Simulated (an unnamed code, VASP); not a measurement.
## One calculation of Na3Te2, two programs

```
Na Te
1.0
     2.59340    1.49730    6.71684
    -2.59340    1.49730    6.71684
     0.00000   -2.99460    6.71684
Na Te
3 2
Direct
  0.00000 0.00000 0.00000
  0.22721 0.22721 0.22721
  0.77279 0.77279 0.77279
  0.41385 0.41385 0.41385
  0.58615 0.58615 0.58615
```

Alike in both runs: functional PBE; k mesh 12 × 12 × 12; occupations gaussian, width 0.1 eV; no spin polarisation.

The unnamed code relaxed the structure, and its values are those at the end. VASP's run is a single point on that final structure, the one shown.

```csv
,VASP,unnamed code
version,VASP 6.6.1,unnamed code
potentials or method,"VASP PAW PBE potentials, release 64 (Na_pv, Te)","scalar-relativistic, plane waves, PAW"
plane-wave cutoff (eV),520,420
valence electrons in the cell,33,59
```

|  | VASP | unnamed code | unnamed code less VASP |
| --- | --- | --- | --- |
| gap on the k mesh at the Fermi level (eV) | none | none | - |
| pressure (GPa) | 0.0 | 0.0 | -0.02 |

A gap of «none» marks a metal or a gap that the smearing closes. VASP's potentials hold 33 valence electrons a cell and the unnamed code's 59, so a difference there can come from the potentials and not from the codes.

Neither program's run includes spin-orbit coupling.

Cost of the runs:

|  | unnamed code | VASP |
| --- | --- | --- |
| wall time | 250 s | not given |
| run on | 1 thread | 1 core |
| processor | AMD EPYC 7B13 (Zen 3) | Intel Xeon Platinum 8488C (Sapphire Rapids) |
| launch command | `dft run input.yaml --threads 1 --pin off --max-ram 2560MiB --backend cpu --events-out ev --progress --plain --runs-dir out` | `mpirun -np 1 vasp_std > vasp.out` |

Each time is that of a single run on a shared host, so it is rough. The unnamed code's time covers its whole relaxation, of 7 steps. The unnamed code was a development build.
